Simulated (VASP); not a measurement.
ZnSe, 6 atoms in the cell. Symmetry: F-43m, No. 216, cubic system. The conventional cell has a = 5.633 Å, b = 5.633 Å, c = 5.633 Å, α = 90.00°, β = 90.00°, γ = 90.00°. Within 3.2 Å of Zn (site symmetry -43m) lie 4 Se at 2.44 Å. Se (site symmetry -43m) has 4 Zn at 2.44 Å within 3.2 Å. 

| Property | Result |
| --- | --- |
| Program | VASP 6.6.1 |
| Task | single point |
| Functional | r2SCAN |
| Potentials or basis | VASP PAW PBE potentials, release 64 (Zn, Se) |
| Cutoff | 440 eV |
| k mesh | 4 × 4 × 2 |
| Occupations | fermi-dirac, width 0.05 eV |
| Spin | no spin polarisation |
| Dipole correction | no |
| Further INCAR settings | ALGO = Normal; EDIFF = 1e-06; NBANDS = 36 |

Potentials or basis: VASP PAW PBE potentials, release 64 (Zn, Se).

Command:

```console
$ cat potpaw_PBE.64/Zn/POTCAR potpaw_PBE.64/Se/POTCAR > POTCAR
$ cp INCAR.step1 INCAR
$ mpirun -np 1 vasp_std > vasp.out
$ cp INCAR.step2 INCAR
$ mpirun -np 1 vasp_std > vasp.out
```

Hardware: 1 thread of Intel Xeon 8481C, on a shared host.

Problem. Estimate the wall time of this run.

Solution. Run time: 120 s on 1 thread of Intel Xeon 8481C, on a shared host, peak memory 0.24 GiB. Counts: k points 8.
